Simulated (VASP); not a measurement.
# SrNb (P4/mmm) in VASP: further runs

Runs on SrNb. Level: PBE. Tasks: relaxation of cell and atoms.

Program: VASP 6.6.1. These are calculated values, not measurements. Logs are shortened: lines on timing, memory, paths and dates and some standing lists are left out, and cuts for length are marked.

**1. The cell of the first run**

Symmetry: P4/mmm, No. 123, tetragonal system. The conventional cell has a = 3.052 Å, b = 3.052 Å, c = 5.561 Å, α = 90.00°, β = 90.00°, γ = 90.00°. Sr (site symmetry 4/mmm) has 4 Sr at 3.05 Å and 8 Nb at 3.52 Å within 4.0 Å. Within 4.0 Å of Nb (site symmetry 4/mmm) lie 4 Nb at 3.05 Å and 8 Sr at 3.52 Å.

**2. Relaxation of cell and atoms, PBE**

INCAR reads:

```
ALGO = Fast ; EDIFF = 1E-6
EDIFFG = -0.01 ; ENCUT = 600
GGA = PE ; IBRION = 2
ISIF = 3 ; ISMEAR = 0
LASPH = T ; LCHARG = F
LREAL = F ; LWAVE = F
NELM = 60 ; NSW = 100
PREC = Accurate ; SIGMA = 0.1
```

KPOINTS reads:

```
k-points
0
Gamma
  18 18 10
```

POSCAR reads:

```
SrNb
1.0
    3.0515640553      0.0000000000      0.0000000000
    0.0000000000      3.0515640553      0.0000000000
    0.0000000000      0.0000000000      5.5613810656
Sr Nb
1 1
Direct
    0.5000000000      0.5000000000      0.5000000000
    0.0000000000      0.0000000000      0.0000000000
```

Potentials or basis: VASP PAW PBE potentials, release 64 (Sr_sv, Nb_sv).

Started as:

```console
$ cat potpaw_PBE.64/Sr_sv/POTCAR potpaw_PBE.64/Nb_sv/POTCAR > POTCAR
$ mpirun -np 1 vasp_std > vasp.out
```

OUTCAR:

```text
EDIFF = 1E-6
   EDIFFG = -0.01
   ENCUT = 600
   GGA = PE
   IBRION = 2
   ISIF = 3
   ISMEAR = 0
   LASPH = T
   LREAL = F
   NELM = 60
   NSW = 100
   PREC = Accurate

 ion  position               nearest neighbor table
   1  0.500  0.500  0.500-   2 3.52   2 3.52   2 3.52   2 3.52   2 3.52   2 3.52   2 3.52   2 3.52

   2  0.000  0.000  0.000-   1 3.52   1 3.52   1 3.52   1 3.52   1 3.52   1 3.52   1 3.52   1 3.52

  LATTYP: Found a simple tetragonal cell.
 ALAT       =     3.0515640553
 C/A-ratio  =     1.8224690568

  Lattice vectors:

 A1 = (   3.0515640553,   0.0000000000,   0.0000000000)
 A2 = (   0.0000000000,   3.0515640553,   0.0000000000)
 A3 = (   0.0000000000,   0.0000000000,   5.5613810656)

Analysis of symmetry for initial positions (statically):
=====================================================================
 Subroutine PRICEL returns:
 Original cell was already a primitive cell.

 Routine SETGRP: Setting up the symmetry group for a
 simple tetragonal supercell.

 Subroutine GETGRP returns: Found 16 space group operations
 (whereof 16 operations were pure point group operations)
 out of a pool of 16 trial point group operations.

The static configuration has the point symmetry D_4h.

Analysis of symmetry for dynamics (positions and initial velocities):
=====================================================================
 Subroutine PRICEL returns:
 Original cell was already a primitive cell.

 Routine SETGRP: Setting up the symmetry group for a
 simple tetragonal supercell.

 Subroutine GETGRP returns: Found 16 space group operations
 (whereof 16 operations were pure point group operations)
 out of a pool of 16 trial point group operations.

The dynamic configuration has the point symmetry D_4h.

 Subroutine INISYM returns: Found 16 space group operations
 (whereof 16 operations are pure point group operations),
 and found     1 'primitive' translations

----------------------------------------------------------------------------------------

                                     Primitive cell

  volume of cell :      51.7878

  direct lattice vectors                    reciprocal lattice vectors
     3.051564055  0.000000000  0.000000000     0.327700806  0.000000000  0.000000000
     0.000000000  3.051564055  0.000000000     0.000000000  0.327700806  0.000000000
     0.000000000  0.000000000  5.561381066     0.000000000  0.000000000  0.179811451

  length of vectors
     3.051564055  3.051564055  5.561381066     0.327700806  0.327700806  0.179811451

  position of ions in fractional coordinates (direct lattice)
     0.500000000  0.500000000  0.500000000
     0.000000000  0.000000000  0.000000000

  ion indices of the primitive-cell ions
   primitive index   ion index
                 1           1
                 2           2

----------------------------------------------------------------------------------------

 KPOINTS: k-points

Automatic generation of k-mesh.
 Grid dimensions read from file:
 generate k-points for:   18   18   10

 Generating k-lattice:

  Cartesian coordinates                     Fractional coordinates (reciprocal lattice)
     0.018205600  0.000000000  0.000000000     0.055555556  0.000000000  0.000000000
     0.000000000  0.018205600  0.000000000     0.000000000  0.055555556  0.000000000
     0.000000000  0.000000000  0.017981145     0.000000000  0.000000000  0.100000000

  Length of vectors
     0.018205600  0.018205600  0.017981145

  Shift w.r.t. Gamma in fractional coordinates (k-lattice)
     0.000000000  0.000000000  0.000000000

 Subroutine IBZKPT returns following result:
 ===========================================

 Found    330 irreducible k-points:

 Following reciprocal coordinates:
            Coordinates               Weight
  0.000000  0.000000  0.000000      1.000000
  0.055556  0.000000  0.000000      4.000000
  0.111111  0.000000  0.000000      4.000000
  0.166667  0.000000  0.000000      4.000000
  0.222222  0.000000  0.000000      4.000000
  0.277778  0.000000  0.000000      4.000000
[... 16 lines left out ...]
  0.277778  0.111111  0.000000      8.000000
  0.333333  0.111111  0.000000      8.000000
 [... further k-points ...]
   k-points           NKPTS =    330   k-points in BZ     NKDIM =    330   number of bands    NBANDS=     15
   number of dos      NEDOS =    301   number of ions     NIONS =      2
   total plane-waves  NPLWV =  27648
   dimension x,y,z NGX =    24 NGY =   24 NGZ =   48
   dimension x,y,z NGXF=    48 NGYF=   48 NGZF=   96
   ions per type =               1   1
   NGX,Y,Z   is equivalent  to a cutoff of  13.07, 13.07, 14.35 a.u.
   NGXF,Y,Z  is equivalent  to a cutoff of  26.15, 26.15, 28.70 a.u.
 SYSTEM =  unknown system
   PREC   = accura    normal or accurate (medium, high low for compatibility)
   ISTART =      0    job   : 0-new  1-cont  2-samecut
   ICHARG =      2    charge: 1-file 2-atom 10-const
   ISPIN  =      1    spin polarized calculation?
   LNONCOLLINEAR =      F non collinear calculations
   LSORBIT =      F    spin-orbit coupling
   LASPH  =      T    aspherical Exc in radial PAW
   ENCUT  =  600.0 eV  44.10 Ry    6.64 a.u.   6.09  6.09 11.11*2*pi/ulx,y,z
   NELM   =     60;   NELMIN=  2; NELMDL= -5     # of ELM steps
   EDIFF  = 0.1E-05   stopping-criterion for ELM
   LREAL  =      F    real-space projection
   EDIFFG = -.1E-01   stopping-criterion for IOM
   NSW    =    100    number of steps for IOM
   IBRION =      2    ionic relax: 0-MD 1-quasi-New 2-CG
   NFREE  =      1    steps in history (QN), initial steepest desc. (CG)
   ISIF   =      3    stress and relaxation
   ISYM   =      2    0-nonsym 1-usesym 2-fastsym
   POTIM  = 0.5000    time-step for ionic-motion
   TEBEG  =    0.0;   TEEND  =   0.0 temperature during run
   PSTRESS=    0.0 pullay stress
   NELECT =      23.0000    total number of electrons
   NUPDOWN=      -1.0000    fix difference up-down
   EMIN   =  10.00;   EMAX   =-10.00  energy-range for DOS
   EFERMI =   0.00;   METHOD = LEGACY
   ISMEAR =     0;   SIGMA  =   0.10  broadening in eV -4-tet -1-fermi 0-gaus
   EFERMI_NEDOS =   21; number of points for ismear=-14 and -15
   IALGO  =     68    algorithm
   IMIX   =      4    mixing-type and parameters
     AMIX     =   0.40;   BMIX     =  1.00
     AMIX_MAG =   1.60;   BMIX_MAG =  1.00
  volume/ion in A,a.u.               =      25.89       174.74
  Fermi-wavevector in a.u.,A,eV,Ry     =   1.249036  2.360335 21.226320  1.560091
  Thomas-Fermi vector in A             =   2.383095
   LORBIT       =      0    0 simple, 1 ext, 2 COOP (PROOUT), +10 PAW based schemes
   GGA     = PE    functional components
   LHFCALC =     F    Hartree Fock is set to
   AEXX    =    0.0000 exact exchange contribution
   IVDW    =     0    specifies the selected vdW correction
   LEPSILON=     F    determine dielectric tensor
   LRPA    =     F    only Hartree local field effects (RPA)
 conjugate gradient relaxation of ions
 non-spin polarized calculation
 RMM-DIIS sequential band-by-band and
 Gauss-broadening in eV      SIGMA  =   0.10
  energy-cutoff  :      600.00
  volume of cell :       51.79
 maximum number of plane-waves:      1768
   NGX = 13   NGY = 13   NGZ = 23

--------------------------------------- Ionic step        1  -------------------------------------------

 number of electron      22.9999998 magnetization

 Free energy of the ion-electron system (eV)
  ---------------------------------------------------
  ext. energy  EPLUGINS =         0.00000000
  ---------------------------------------------------
  free energy    TOTEN  =        -9.69462124 eV

  energy without entropy =       -9.68062807  energy(sigma->0) =       -9.68762465

------------------------ aborting loop EDIFF was not reached (unconverged)  ----------------------------

  FORCE on cell =-STRESS in cart. coord.  units (eV):
  Direction    XX          YY          ZZ          XY          YZ          ZX
  --------------------------------------------------------------------------------------
  -------------------------------------------------------------------------------------
  Total        0.0295705      0.0295705      0.2606752      0.0000000     -0.0000000     -0.0000000
  in kB        0.9148340      0.9148340      8.0645977      0.0000000     -0.0000000     -0.0000000
  external PRESSURE =       3.2980886 kB  Pullay stress =       0.0000000 kB

 VOLUME and BASIS-vectors are now :
 -----------------------------------------------------------------------------
  energy-cutoff  :      600.00
  volume of cell :       51.79
      direct lattice vectors                 reciprocal lattice vectors
     3.051564055  0.000000000  0.000000000     0.327700806  0.000000000  0.000000000
     0.000000000  3.051564055  0.000000000     0.000000000  0.327700806  0.000000000
     0.000000000  0.000000000  5.561381066     0.000000000  0.000000000  0.179811451
[... 228 lines left out ...]
  energy  without entropy=       -9.6820213138  energy(sigma->0) =       -9.68902249

--------------------------------------- Ionic step        8  -------------------------------------------

 number of electron      22.9999999 magnetization

 Free energy of the ion-electron system (eV)
  ---------------------------------------------------
  ext. energy  EPLUGINS =         0.00000000
  ---------------------------------------------------
  free energy    TOTEN  =        -9.69604375 eV

  energy without entropy =       -9.68205466  energy(sigma->0) =       -9.68904920

 E-fermi :   5.6979     XC(G=0): -10.3323

 val. band max:        5.6927289182   @ k =   0.2222   0.1667   0.0000
 cond. band min:       5.6994723101   @ k =   0.1667   0.1667   0.2000
 fundamental gap:      0.0067433919
 Fermi energy:         5.6978896956

 k-point     1 :       0.0000    0.0000    0.0000
  band No.  band energies     occupation
      1     -48.9593      2.00000
      2     -29.6628      2.00000
      3     -24.9692      2.00000
      4     -24.7348      2.00000
      5     -24.7348      2.00000
      6     -11.5746      2.00000
      7     -10.8428      2.00000
      8     -10.8428      2.00000
      9       1.1310      2.00000
     10       3.6912      2.00000
     11       4.1938      2.00000
     12       7.1142      0.00000
     13       7.2768      0.00000
     14       7.6441      0.00000
     15       7.7799      0.00000
[... 397 lines left out ...]
 k-point    24 :       0.3333    0.1111    0.0000
  band No.  band energies     occupation
      1     -48.9167      2.00000
      2     -29.4436      2.00000
      3     -25.1131      2.00000
      4     -24.9178      2.00000
      5     -24.7613      2.00000
      6     -12.3159      2.00000
      7     -11.3358      2.00000
      8     -10.9395      2.00000
      9       3.4302      2.00000
     10       5.1133      2.00000
     11       5.1859      2.00000
     12       5.8092      0.11544
     13       6.1704      0.00000
     14       7.5601      0.00000
     15       8.3146      0.00000

 [... further k-points ...]

------------------------ aborting loop because EDIFF is reached ----------------------------------------

  FORCE on cell =-STRESS in cart. coord.  units (eV):
  Direction    XX          YY          ZZ          XY          YZ          ZX
  --------------------------------------------------------------------------------------
  -------------------------------------------------------------------------------------
  Total       -0.0053341     -0.0053341     -0.0125882      0.0000000      0.0000000      0.0000000
  in kB       -0.1641148     -0.1641148     -0.3873036      0.0000000      0.0000000      0.0000000
  external PRESSURE =      -0.2385111 kB  Pullay stress =       0.0000000 kB
[... 17 lines left out ...]
  FREE ENERGIE OF THE ION-ELECTRON SYSTEM (eV)
  ---------------------------------------------------
  free  energy   TOTEN  =        -9.6960437460 eV

  energy  without entropy=       -9.6820546558  energy(sigma->0) =       -9.68904920

 reached required accuracy - stopping structural energy minimisation
```

Wall time 44 min (1 thread of Intel Xeon 8259CL, shared host); peak memory 0.5 GiB.

Results:

| Property | Result |
| --- | --- |
| Free energy | -9.6960 eV |
| Relaxed volume | 26.04 Å³/atom |
| Relaxed cell | a = 3.046 Å, b = 3.046 Å, c = 5.612 Å, α = 90.00°, β = 90.00°, γ = 90.00° |
| Space group after relaxing (to 0.1 Å) | P4/mmm (No. 123) |
| Energy gained by relaxing | 0.7 meV/atom |
| Ionic steps | 8 |
| Pressure after relaxing | 0.0 GPa |
| Band gap on the k mesh | zero (an odd number of electrons rules out a gap without spin polarisation) |

Step by step:
```csv
step,energy change (eV),largest force (eV/Å),pressure (GPa),volume (Å³)
1,0.0000,0.0000,0.33,51.79
2,-0.0012,0.0000,-0.06,52.19
3,-0.0012,0.0000,-0.10,52.22
4,-0.0012,0.0000,-0.17,52.27
5,-0.0012,0.0000,-0.16,52.23
6,-0.0012,0.0000,-0.15,52.22
7,-0.0014,0.0000,-0.06,52.12
8,-0.0014,0.0000,-0.02,52.07
```

Final structure:
```
Sr Nb
1.0
     3.04610    0.00000    0.00000
     0.00000    3.04610    0.00000
     0.00000    0.00000    5.61222
Sr Nb
1 1
Direct
  0.50000 0.50000 0.50000
  0.00000 0.00000 0.00000
```

**3. Relaxation of cell and atoms, PBE**

This run uses another cell than the first one, of 25.35 Å³/atom.

INCAR reads:

```
PREC = Accurate
ENCUT = 500
EDIFF = 1E-7
ISMEAR = 0
SIGMA = 0.1
LREAL = False
LASPH = True
NELM = 120
ALGO = Normal
ISIF = 3
LWAVE = False
LCHARG = False
GGA = PE
IBRION = 2
NSW = 90
EDIFFG = -0.04
GGA_COMPAT = False
NELMIN = 4
```

KPOINTS reads:

```
Automatic mesh
0
Gamma
  6 6 4
```

POSCAR reads:

```
SrNb
1.0
    3.3821229409      0.0000000000      0.0000000000
    0.0000000000      3.3821229409      0.0000000000
    0.0000000000      0.0000000000      4.4329968546
Sr Nb
1 1
Direct
    0.5000000000      0.5000000000      0.5000000000
    0.0000000000      0.0000000000      0.0000000000
```

Potentials or basis: VASP PAW PBE potentials, release 64 (Sr_sv, Nb_sv).

Started as:

```console
$ cat potpaw_PBE.64/Sr_sv/POTCAR potpaw_PBE.64/Nb_sv/POTCAR > POTCAR
$ mpirun -np 1 vasp_std > vasp.out
```

It took 2.9 min on 1 thread of Intel Xeon 8481C, shared host; peak memory 0.19 GiB.

The run converged. Its results:

| Item | Value |
| --- | --- |
| Free energy | -9.6808 eV |
| Relaxed volume | 25.99 Å³/atom |
| Relaxed cell | a = 3.059 Å, b = 3.059 Å, c = 5.556 Å, α = 90.00°, β = 90.00°, γ = 90.00° |
| Space group after relaxing (to 0.1 Å) | P4/mmm (No. 123) |
| Energy gained by relaxing | 243.2 meV/atom |
| Ionic steps | 10 |
| Pressure after relaxing | -0.1 GPa |
| Band gap on the k mesh | zero (an odd number of electrons rules out a gap without spin polarisation) |

Stress tensor (GPa, compression positive):
```
-0.13  0.00  0.00
 0.00 -0.13  0.00
 0.00  0.00  0.05
```

Step by step:
```
step  energy change (eV)  largest force (eV/Å)  pressure (GPa)  volume (Å³)
   1              0.0000                0.0000            4.50        50.71
   2             -0.2072                0.0000           -1.15        56.00
   3             -0.2212                0.0000           -3.59        59.25
   4             -0.2246                0.0000           -2.97        58.33
   5             -0.3685                0.0000           -2.46        56.15
   6             -0.4704                0.0000            0.24        51.38
   7             -0.4815                0.0000           -1.06        53.08
   8             -0.4845                0.0000           -0.73        52.60
   9             -0.4852                0.0000            0.47        51.49
  10             -0.4863                0.0000           -0.07        51.98
```

Final structure:
```
Sr Nb
1.0
     3.05855    0.00000    0.00000
     0.00000    3.05855    0.00000
     0.00000    0.00000    5.55615
Sr Nb
1 1
Cartesian
  1.5293 1.5293 2.7781
  0.0000 0.0000 0.0000
```

Levels at points of the mesh, in eV from the Fermi level:
```csv
k point,band 7,band 8,band 9,band 10,band 11,band 12,band 13,band 14,band 15
"(0.00, 0.00, 0.00)",-16.55,-16.55,-4.60,-2.04,-1.53,1.45,1.98,1.98,2.04
"(0.50, 0.00, 0.00)",-17.00,-16.36,-1.49,-0.91,-0.25,0.05,0.13,1.61,2.03
"(0.50, 0.50, 0.00)",-18.10,-16.73,-2.31,-1.96,-1.19,-1.19,3.38,4.97,4.97
"(0.00, 0.00, 0.50)",-16.55,-16.55,-3.48,-2.31,-1.43,-0.16,1.20,1.77,2.23
"(0.50, 0.00, 0.50)",-16.99,-16.36,-2.29,-1.88,-0.43,1.35,1.53,2.13,2.37
"(0.50, 0.50, 0.50)",-18.11,-16.74,-1.96,-1.18,-0.28,-0.28,1.13,1.44,1.44
```

Caveat: a cell axis changed by over 15 % at a fixed basis, so the end point is rough.

The gap in the log of VASP goes by the Fermi energy; the results here count the filled bands.